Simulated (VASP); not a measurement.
# ZrSe2 in VASP: single point with PBE+D3(BJ)

Aim: the single point of ZrSe2 with PBE+D3(BJ).

Everything below comes from runs of VASP 6.6.1. Logs are shortened: lines on timing, memory, paths and dates and some standing lists are left out, and cuts for length are marked.

### Step 1. The cell of the first run

The cell holds a slab with vacuum, 3 atoms: a = 3.674 Å, b = 3.674 Å, c = 24.440 Å, α = 90.00°, β = 90.00°, γ = 120.00°.

### Step 2. Single point, PBE+D3(BJ)

INCAR

```
PREC     = Accurate       # precision mode
ENCUT    = 400            # plane-wave cutoff, eV
EDIFF    = 1E-6           # SCF threshold, eV
ISMEAR   = 0              # smearing method
SIGMA    = 0.1            # smearing width, eV
LREAL    = False          # projectors in reciprocal space
LASPH    = True           # aspherical terms in the spheres
NELM     = 120            # most SCF steps
ALGO     = Normal         # electronic algorithm
ISIF     = 2              # what is computed and relaxed
LWAVE    = False          # write WAVECAR
LCHARG   = False          # write CHGCAR
LDIPOL   = True         
IDIPOL   = 3            
DIPOL    = 0.5 0.5 0.249
GGA      = PE             # functional
IVDW     = 12             # dispersion correction
NBANDS   = 19             # bands
GGA_COMPAT= False        
NELMDL   = -8
```

KPOINTS

```
regular mesh
0
Gamma
  9 9 1
```

POSCAR

```
ZrSe2
1.0
    3.6744287316      0.0000000000      0.0000000000
   -1.8372143658      3.1821486259      0.0000000000
    0.0000000000      0.0000000000     24.4404067438
Zr Se
1 2
Direct
    0.0000000000      0.0000000000      0.2493331242
    0.3333333333      0.6666666667      0.3145449263
    0.6666666667      0.3333333333      0.1841213220
```

Potentials or basis: VASP PAW PBE potentials, release 64 (Zr_sv, Se).

The run is started by

```bash
cat potpaw_PBE.64/Zr_sv/POTCAR potpaw_PBE.64/Se/POTCAR > POTCAR
mpirun -np 1 vasp_std > vasp.out
```

OUTCAR:

```text
PREC = Accurate
   ENCUT = 400
   EDIFF = 1E-6
   ISMEAR = 0
   LREAL = False
   LASPH = True
   NELM = 120
   ISIF = 2
   GGA = PE
   IVDW = 12
   NELMDL = -8
 IVDW          = 12

 ion  position               nearest neighbor table
   1  0.000  0.000  0.249-   2 2.65   2 2.65   2 2.65   3 2.65   3 2.65   3 2.65
   2  0.333  0.667  0.315-   1 2.65   1 2.65   1 2.65
   3  0.667  0.333  0.184-   1 2.65   1 2.65   1 2.65

  LATTYP: Found a hexagonal cell.
 ALAT       =     3.6744287316
 C/A-ratio  =     6.6514847692

  Lattice vectors:

 A1 = (   3.6744287316,   0.0000000000,   0.0000000000)
 A2 = (  -1.8372143658,   3.1821486259,   0.0000000000)
 A3 = (   0.0000000000,   0.0000000000,  24.4404067438)

Analysis of symmetry for initial positions (statically):
=====================================================================
 Subroutine PRICEL returns:
 Original cell was already a primitive cell.

 Routine SETGRP: Setting up the symmetry group for a
 hexagonal supercell.

 Subroutine GETGRP returns: Found 12 space group operations
 (whereof  6 operations were pure point group operations)
 out of a pool of 24 trial point group operations.

The static configuration has the point symmetry C_3v.
 The point group associated with its full space group is D_3d.

Analysis of symmetry for dynamics (positions and initial velocities):
=====================================================================
 Subroutine PRICEL returns:
 Original cell was already a primitive cell.

 Routine SETGRP: Setting up the symmetry group for a
 hexagonal supercell.

 Subroutine GETGRP returns: Found 12 space group operations
 (whereof  6 operations were pure point group operations)
 out of a pool of 24 trial point group operations.

The dynamic configuration has the point symmetry C_3v.
 The point group associated with its full space group is D_3d.

 Subroutine INISYM returns: Found 12 space group operations
 (whereof  6 operations are pure point group operations),
 and found     1 'primitive' translations

----------------------------------------------------------------------------------------

                                     Primitive cell

  volume of cell :     285.7714

  direct lattice vectors                    reciprocal lattice vectors
     3.674428732  0.000000000  0.000000000     0.272151149  0.157126539  0.000000000
    -1.837214366  3.182148626  0.000000000     0.000000000  0.314253078  0.000000000
     0.000000000  0.000000000 24.440406744     0.000000000  0.000000000  0.040915849
[... 80 lines left out ...]
   ISYM   =      2    0-nonsym 1-usesym 2-fastsym
   POTIM  = 0.5000    time-step for ionic-motion
   TEBEG  =    0.0;   TEEND  =   0.0 temperature during run
   PSTRESS=    0.0 pullay stress
   NELECT =      24.0000    total number of electrons
   NUPDOWN=      -1.0000    fix difference up-down
   EMIN   =  10.00;   EMAX   =-10.00  energy-range for DOS
   EFERMI =   0.00;   METHOD = LEGACY
   ISMEAR =     0;   SIGMA  =   0.10  broadening in eV -4-tet -1-fermi 0-gaus
   EFERMI_NEDOS =   21; number of points for ismear=-14 and -15
   IALGO  =     38    algorithm
   IMIX   =      4    mixing-type and parameters
     AMIX     =   0.40;   BMIX     =  1.00
     AMIX_MAG =   1.60;   BMIX_MAG =  1.00
  volume/ion in A,a.u.               =      95.26       642.83
  Fermi-wavevector in a.u.,A,eV,Ry     =   0.716923  1.354787  6.993098  0.513978
  Thomas-Fermi vector in A             =   1.805469
   LORBIT       =      0    0 simple, 1 ext, 2 COOP (PROOUT), +10 PAW based schemes
   GGA     = PE    functional components
   LHFCALC =     F    Hartree Fock is set to
   AEXX    =    0.0000 exact exchange contribution
   IVDW    =    12    specifies the selected vdW correction
   LEPSILON=     F    determine dielectric tensor
   LRPA    =     F    only Hartree local field effects (RPA)
 non-spin polarized calculation
 Gauss-broadening in eV      SIGMA  =   0.10
  energy-cutoff  :      400.00
  volume of cell :      285.77
 maximum number of plane-waves:      5262
 NGX is ok and might be reduce to    24
   NGX = 11   NGY = 11   NGZ = 79

 dipolmoment           0.000000      0.000000      0.000004 electrons x Angstroem

 number of electron      23.9999995 magnetization

 dipolmoment           0.000000      0.000000     -0.000000 electrons x Angstroem

 Free energy of the ion-electron system (eV)
  ---------------------------------------------------
  ext. energy  EPLUGINS =         0.00000000
  ---------------------------------------------------
  free energy    TOTEN  =       -19.49743091 eV

  energy without entropy =      -19.49590067  energy(sigma->0) =      -19.49666579

 E-fermi :  -2.6384     XC(G=0):  -2.9076

 val. band max:       -2.7240037098   @ k =   0.0000   0.0000   0.0000
 cond. band min:      -2.5127048992   @ k =   0.4444   0.0000   0.0000
 fundamental gap:      0.2112988106
 Fermi energy:        -2.6384322305

 k-point     1 :       0.0000    0.0000    0.0000
  band No.  band energies     occupation
      1     -52.1030      2.00000
      2     -30.1937      2.00000
      3     -30.0458      2.00000
      4     -30.0458      2.00000
      5     -16.0616      2.00000
      6     -15.1097      2.00000
[... 241 lines left out ...]
      6     -14.8501      2.00000
[... 11 lines left out ...]
     18       4.5046      0.00000
     19       5.2502      0.00000

------------------------ aborting loop because EDIFF is reached ----------------------------------------

 vacuum level on the upper side and lower side of the slab       (xc-potential included)        -0.060        -0.056

 Edisp (eV)   -0.85711

 E8    (eV) :    -0.4110

  FORCE on cell =-STRESS in cart. coord.  units (eV):
  Direction    XX          YY          ZZ          XY          YZ          ZX
  --------------------------------------------------------------------------------------
  -------------------------------------------------------------------------------------
  Total       2.05085     2.05085     1.28639    -0.00000     0.00000     0.00000
  in kB      11.49807    11.49807     7.21217    -0.00000     0.00000     0.00000
  external pressure =       10.07 kB  Pullay stress =        0.00 kB

 VOLUME and BASIS-vectors are now :
 -----------------------------------------------------------------------------
  energy-cutoff  :      400.00
  volume of cell :      285.77
      direct lattice vectors                 reciprocal lattice vectors
     3.674428732  0.000000000  0.000000000     0.272151149  0.157126539  0.000000000
    -1.837214366  3.182148626  0.000000000     0.000000000  0.314253078  0.000000000
     0.000000000  0.000000000 24.440406744     0.000000000  0.000000000  0.040915849

 POSITION                                       TOTAL-FORCE (eV/Angst)
 -----------------------------------------------------------------------------------
      0.00000      0.00000      6.09380         0.000000     -0.000000      0.000000
     -0.00000      2.12143      7.68761         0.000000     -0.000000      0.418804
      1.83721      1.06072      4.50000        -0.000000      0.000000     -0.418804
 -----------------------------------------------------------------------------------
    total drift:                                0.000000      0.000000      0.000005

  FREE ENERGIE OF THE ION-ELECTRON SYSTEM (eV)
  ---------------------------------------------------
  free  energy   TOTEN  =       -20.3545430330 eV

  energy  without entropy=      -20.3530127929  energy(sigma->0) =      -20.35377791

 vacuum level on the upper side and lower side of the slab         2.520         2.520
```

It took 47 s on 1 thread of Intel Xeon Platinum 8375C at 2.90GHz (Ice Lake), shared host; peak memory 0.31 GiB.

What came out:

```yaml
Free_energy: -20.3545 eV
Largest_force: 0.419 eV/Å
Band_gap_on_the_k_mesh: 0.21 eV (least direct gap 1.05 eV)
Dispersion_energy_per_atom: -0.286 eV
```

Forces on the atoms (eV/Å):
```
Zr   0.000  0.000  0.000
Se   0.000  0.000  0.419
Se   0.000  0.000 -0.419
```

Levels at points of the mesh, in eV from the valence-band top:
```
           k point  band 8  band 9  band 10  band 11  band 12  band 13  band 14  band 15  band 16  band 17
(0.00, 0.00, 0.00)   -2.63   -2.63    -1.48     0.00     0.00     1.05     1.05     1.49     4.48     4.56
```

Caveat: semilocal functionals underestimate gaps, and a narrow one can read as zero.
